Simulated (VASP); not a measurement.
# CuO (F-43m) in VASP: a series of runs, part 2 of 2

VASP 6.6.1. The steps go on from the part before.

## (3) Single point, r2SCAN, collinear spin

The input, POSCAR:

```
CuO
1.0
    2.2247724800      2.2247724800      0.0000000000
   -2.2247724800      2.2247724800      0.0000000000
    0.0000000000      0.0000000000      4.4495449700
Cu O
2 2
Direct
    0.0000000000      0.0000000000      0.0000000000
    0.5000000000      0.5000000000      0.5000000000
    0.5000000000      0.0000000000      0.2500000000
    0.0000000000      0.5000000000      0.7500000000
```

The input, INCAR.step1:

```
PREC     = Accurate       # precision mode
ENCUT    = 660            # plane-wave cutoff, eV
ISMEAR   = 0              # smearing method
SIGMA    = 0.025          # smearing width, eV
LREAL    = F              # projectors in reciprocal space
LASPH    = T              # aspherical terms in the spheres
NELM     = 200            # most SCF steps
ISPIN    = 2              # spin polarisation
MAGMOM   = 0.5 0.5 0 0    # initial moments
LMAXMIX  = 4              # l up to which the mixer works
NBANDS   = 29             # bands
GGA      = PE             # functional
ALGO     = Normal         # electronic algorithm
EDIFF    = 1E-5           # SCF threshold, eV
LWAVE    = T              # write WAVECAR
LCHARG   = F              # write CHGCAR
GGA_COMPAT= F
```

The input, INCAR.step2:

```
PREC     = Accurate       # precision mode
ENCUT    = 660            # plane-wave cutoff, eV
EDIFF    = 1E-6           # SCF threshold, eV
ISMEAR   = 0              # smearing method
SIGMA    = 0.025          # smearing width, eV
LREAL    = F              # projectors in reciprocal space
LASPH    = T              # aspherical terms in the spheres
NELM     = 200            # most SCF steps
ALGO     = Normal         # electronic algorithm
ISIF     = 2              # what is computed and relaxed
LWAVE    = F              # write WAVECAR
LCHARG   = T              # write CHGCAR
ISPIN    = 2              # spin polarisation
MAGMOM   = 0.5 0.5 0 0    # initial moments
LORBIT   = 11             # projections on sites
LMAXMIX  = 4              # l up to which the mixer works
METAGGA  = R2SCAN         # meta-GGA
LMIXTAU  = T            
LELF     = T              # ELF
LVHAR    = T            
NBANDS   = 29             # bands
ISTART   = 1            
GGA_COMPAT= F
```

The input, KPOINTS:

```
Automatic mesh
0
Gamma
  6 6 4
```

Potentials or basis: VASP PAW PBE potentials, release 64 (Cu, O).

Run with:

```bash
> cat potpaw_PBE.64/Cu/POTCAR potpaw_PBE.64/O/POTCAR > POTCAR
> cp INCAR.step1 INCAR
> mpirun -np 1 vasp_std > vasp.out
> cp INCAR.step2 INCAR
> mpirun -np 1 vasp_std > vasp.out
```

Wall time 13 min (1 thread of Oxide Virtual Turin-like, shared host); peak memory 0.22 GiB.

It converged, with:

```
Free energy                                           : -35.8037 eV
Pressure                                              : 3.0 GPa
Net moment                                            : 1.40 μB per cell
Site moments                                          : Cu +0.45; O +0.24 μB
Valence electrons inside the program's atomic spheres : Cu 9.96; O 5.00
```

Stress tensor (GPa, compression positive):
```
3.06 0.00 0.00
0.00 3.06 0.00
0.00 0.00 2.78
```

Levels at points of the mesh, in eV from the Fermi level:
Spin up:
| k point | band 15 | band 16 | band 17 | band 18 | band 19 | band 20 | band 21 | band 22 |
| --- | --- | --- | --- | --- | --- | --- | --- | --- |
| (0.00, 0.00, 0.00) | -1.73 | 0.35 | 0.37 | 0.37 | 1.24 | 6.14 | 10.97 | 11.98 |
| (0.50, 0.00, 0.00) | -1.45 | -1.45 | -0.38 | -0.38 | 6.51 | 6.51 | 10.63 | 10.63 |
| (0.50, 0.50, 0.00) | -1.76 | -1.76 | -1.73 | -1.73 | 6.15 | 6.15 | 10.97 | 10.97 |
| (0.00, 0.00, 0.50) | -0.59 | -0.59 | -0.59 | -0.59 | 4.19 | 4.19 | 12.49 | 12.49 |
| (0.50, 0.00, 0.50) | -0.51 | -0.51 | -0.49 | -0.49 | 6.72 | 6.72 | 8.39 | 8.39 |
| (0.50, 0.50, 0.50) | -2.10 | -2.10 | -1.10 | -1.10 | 7.97 | 7.97 | 10.83 | 10.83 |
Spin down:
```tsv
k point	band 12	band 13	band 14	band 15	band 16	band 17	band 18	band 19	band 20	band 21
(0.00, 0.00, 0.00)	-1.96	-1.44	-0.95	-0.95	1.21	1.21	1.22	1.42	6.32	11.34
(0.50, 0.00, 0.00)	-2.00	-1.05	-1.05	-0.73	-0.73	0.36	0.36	6.84	6.84	10.75
(0.50, 0.50, 0.00)	-1.94	-1.45	-1.45	-0.95	-0.95	-0.93	-0.93	6.32	6.32	11.34
(0.00, 0.00, 0.50)	-2.09	0.00	0.00	0.21	0.21	0.21	0.21	4.46	4.46	12.62
(0.50, 0.00, 0.50)	-2.01	-1.64	-1.64	0.26	0.26	0.27	0.27	6.86	6.86	8.76
(0.50, 0.50, 0.50)	-2.09	-1.79	-1.79	-1.25	-1.25	-0.48	-0.48	8.25	8.25	11.19
```

Caveat: the PAW data sets were made with another functional, which shifts forces and pressure a little; semilocal functionals often make such compounds metallic where correlation or magnetic order opens a gap, which also shifts bond lengths. With open d or f shells a metallic result of r2SCAN can be an artefact of self-interaction; +U or a hybrid may open a gap.

## (4) Single point, r2SCAN, collinear spin

POSCAR is that of step 3.

The input, INCAR.step1:

```
  ALGO = Normal
  EDIFF = 1E-5
  ENCUT = 660
  GGA = PE
  GGA_COMPAT = False
  ISMEAR = 0
  ISPIN = 2
  LASPH = True
  LCHARG = False
  LMAXMIX = 4
  LREAL = False
  LWAVE = True
  MAGMOM = 0.5 0.5 0 0
  NBANDS = 29
  NELM = 200
  PREC = Accurate
  SIGMA = 0.0325
```

The input, INCAR.step2:

```
  ALGO = Normal
  EDIFF = 1E-6
  ENCUT = 660
  GGA_COMPAT = False
  ISIF = 2
  ISMEAR = 0
  ISPIN = 2
  ISTART = 1
  LASPH = True
  LCHARG = False
  LMAXMIX = 4
  LMIXTAU = True
  LORBIT = 11
  LREAL = False
  LWAVE = False
  MAGMOM = 0.5 0.5 0 0
  METAGGA = R2SCAN
  NBANDS = 29
  NELM = 200
  PREC = Accurate
  SIGMA = 0.0325
```

The input, KPOINTS:

```
Automatic mesh
0
Gamma
  6 6 4
  0.5 0.5 0.5
```

Run with:

```bash
> cat potpaw_PBE.64/Cu/POTCAR potpaw_PBE.64/O/POTCAR > POTCAR
> cp INCAR.step1 INCAR
> mpirun -np 1 vasp_std > vasp.out
> cp INCAR.step2 INCAR
> mpirun -np 1 vasp_std > vasp.out
```

It took 9 min on 1 thread of Oxide Virtual Turin-like, shared host; peak memory 0.19 GiB.

The run converged. Its results:

```yaml
Free_energy: -35.7680 eV
Pressure: 1.9 GPa
Band_gap_on_the_k_mesh: zero (filled and empty bands overlap)
Net_moment: 0.00 μB per cell
Valence_electrons_inside_the_program's_atomic_spheres: Cu 9.96; O 5.00
```

Stress tensor (GPa, compression positive):
```
1.80 0.00 0.00
0.00 1.80 0.00
0.00 0.00 2.14
```

Levels at points of the mesh, in eV from the Fermi level:
Spin up:
```
           k point  band 14  band 15  band 16  band 17  band 18  band 19  band 20  band 21
(0.08, 0.08, 0.12)    -1.23    -0.89     0.32     0.67     0.80     2.30     6.59    11.23
```
Spin down:
| k point | band 13 | band 14 | band 15 | band 16 | band 17 | band 18 | band 19 | band 20 | band 21 | band 22 |
| --- | --- | --- | --- | --- | --- | --- | --- | --- | --- | --- |
| (0.08, 0.08, 0.12) | -1.62 | -1.23 | -0.89 | 0.32 | 0.67 | 0.80 | 2.30 | 6.59 | 11.23 | 12.08 |

Caveat: the PAW data sets were made with another functional, which shifts forces and pressure a little; semilocal functionals often make such compounds metallic where correlation or magnetic order opens a gap, which also shifts bond lengths. With open d or f shells a metallic result of r2SCAN can be an artefact of self-interaction; +U or a hybrid may open a gap.

## (5) Single point, r2SCAN, collinear spin

POSCAR is that of step 4.

The input, INCAR.step1:

```
ALGO     = Normal         # electronic algorithm
EDIFF    = 1E-5           # SCF threshold, eV
ENCUT    = 660            # plane-wave cutoff, eV
GGA      = PE             # functional
GGA_COMPAT= False        
ISMEAR   = 1              # smearing method
ISPIN    = 2              # spin polarisation
ISYM     = 0            
LASPH    = True           # aspherical terms in the spheres
LCHARG   = False          # write CHGCAR
LMAXMIX  = 4              # l up to which the mixer works
LREAL    = False          # projectors in reciprocal space
LWAVE    = True           # write WAVECAR
MAGMOM   = 0.5 0.5 0 0    # initial moments
NBANDS   = 29             # bands
NELM     = 200            # most SCF steps
PREC     = Accurate       # precision mode
SIGMA    = 0.001          # smearing width, eV
```

The input, INCAR.step2:

```
ALGO     = Normal         # electronic algorithm
EDIFF    = 1E-6           # SCF threshold, eV
ENCUT    = 660            # plane-wave cutoff, eV
GGA_COMPAT= False        
ISIF     = 2              # what is computed and relaxed
ISMEAR   = 1              # smearing method
ISPIN    = 2              # spin polarisation
ISTART   = 1            
ISYM     = 0            
LASPH    = True           # aspherical terms in the spheres
LCHARG   = False          # write CHGCAR
LMAXMIX  = 4              # l up to which the mixer works
LMIXTAU  = True         
LORBIT   = 11             # projections on sites
LREAL    = False          # projectors in reciprocal space
LWAVE    = False          # write WAVECAR
MAGMOM   = 0.5 0.5 0 0    # initial moments
METAGGA  = R2SCAN         # meta-GGA
NBANDS   = 29             # bands
NELM     = 200            # most SCF steps
PREC     = Accurate       # precision mode
SIGMA    = 0.001          # smearing width, eV
```

The input, KPOINTS:

```
k-points
0
Gamma
  6 6 4
```

Run with:

```bash
> cat potpaw_PBE.64/Cu/POTCAR potpaw_PBE.64/O/POTCAR > POTCAR
> cp INCAR.step1 INCAR
> mpirun -np 1 vasp_std > vasp.out
> cp INCAR.step2 INCAR
> mpirun -np 1 vasp_std > vasp.out
```

Wall time 34 min (1 thread of Oxide Virtual Turin-like, shared host); peak memory 0.31 GiB.

The run converged. Its results:

* Free energy: -35.8032 eV
* Pressure: 3.0 GPa
* Net moment: 1.40 μB per cell
* Site moments: Cu +0.45; O +0.24 μB
* Valence electrons inside the program's atomic spheres: Cu 9.96; O 5.00

Stress tensor (GPa, compression positive):
```
3.01 0.00 0.00
0.00 3.01 0.00
0.00 0.00 2.85
```

Levels at points of the mesh, in eV from the Fermi level:
Spin up:
| k point | band 14 | band 15 | band 16 | band 17 | band 18 | band 19 | band 20 | band 21 | band 22 | band 23 |
| --- | --- | --- | --- | --- | --- | --- | --- | --- | --- | --- |
| (0.00, 0.00, 0.00) | -1.74 | -1.74 | 0.35 | 0.37 | 0.37 | 1.23 | 6.14 | 10.97 | 11.98 | 15.33 |
| (0.50, 0.00, 0.00) | -1.82 | -1.46 | -1.45 | -0.38 | -0.38 | 6.51 | 6.51 | 10.63 | 10.63 | 11.39 |
| (0.00, 0.50, 0.00) | -1.82 | -1.46 | -1.45 | -0.38 | -0.38 | 6.51 | 6.51 | 10.63 | 10.63 | 11.39 |
| (0.50, 0.50, 0.00) | -1.86 | -1.77 | -1.74 | -1.74 | -1.74 | 6.14 | 6.14 | 10.97 | 10.97 | 11.97 |
| (0.00, 0.00, 0.50) | -0.75 | -0.60 | -0.60 | -0.59 | -0.59 | 4.19 | 4.19 | 12.49 | 12.49 | 14.21 |
| (0.50, 0.00, 0.50) | -2.45 | -0.51 | -0.50 | -0.50 | -0.50 | 6.71 | 6.71 | 8.38 | 8.39 | 14.78 |
| (0.00, 0.50, 0.50) | -2.45 | -0.51 | -0.50 | -0.50 | -0.50 | 6.71 | 6.71 | 8.38 | 8.39 | 14.78 |
| (0.50, 0.50, 0.50) | -2.18 | -2.11 | -2.11 | -1.11 | -1.10 | 7.97 | 7.97 | 10.82 | 10.83 | 11.62 |
Spin down:
| k point | band 13 | band 14 | band 15 | band 16 | band 17 | band 18 | band 19 | band 20 |
| --- | --- | --- | --- | --- | --- | --- | --- | --- |
| (0.00, 0.00, 0.00) | -1.44 | -0.95 | -0.95 | 1.21 | 1.21 | 1.22 | 1.41 | 6.32 |
| (0.50, 0.00, 0.00) | -1.05 | -1.05 | -0.74 | -0.73 | 0.36 | 0.36 | 6.84 | 6.84 |
| (0.00, 0.50, 0.00) | -1.05 | -1.05 | -0.74 | -0.73 | 0.36 | 0.36 | 6.84 | 6.84 |
| (0.50, 0.50, 0.00) | -1.46 | -1.45 | -0.95 | -0.95 | -0.95 | -0.93 | 6.31 | 6.31 |
| (0.00, 0.00, 0.50) | -0.01 | 0.00 | 0.21 | 0.21 | 0.21 | 0.21 | 4.46 | 4.46 |
| (0.50, 0.00, 0.50) | -1.64 | -1.63 | 0.26 | 0.26 | 0.26 | 0.27 | 6.86 | 6.86 |
| (0.00, 0.50, 0.50) | -1.64 | -1.63 | 0.26 | 0.26 | 0.26 | 0.27 | 6.86 | 6.86 |
| (0.50, 0.50, 0.50) | -1.79 | -1.79 | -1.25 | -1.25 | -0.49 | -0.47 | 8.25 | 8.25 |

Caveat: the PAW data sets were made with another functional, which shifts forces and pressure a little; semilocal functionals often make such compounds metallic where correlation or magnetic order opens a gap, which also shifts bond lengths.

## (6) Overview

| k mesh | smearing | gap on the mesh (eV) | pressure (GPa) | moment (μB) |
| --- | --- | --- | --- | --- |
| 6 × 6 × 4 | gaussian 0.0325 eV | none | 3.0 | 1.40 |
| 6 × 6 × 4 | gaussian 0.025 eV | none | 3.0 | 1.40 |
| 6 × 6 × 4, shifted | gaussian 0.0325 eV | none | 1.9 | 0.00 |
| 6 × 6 × 4 | methfessel-paxton 0.001 eV | none | 3.0 | 1.40 |

Alike in all rows: task single point; level r2SCAN; potentials or basis VASP PAW PBE potentials, release 64 (Cu, O); spin collinear; cell as given; cutoff (eV) 660.

Caveats: the PAW data sets were made with another functional, which shifts forces and pressure a little; semilocal functionals often make such compounds metallic where correlation or magnetic order opens a gap, which also shifts bond lengths.

Absolute energies hang on the potentials; compare differences alone.
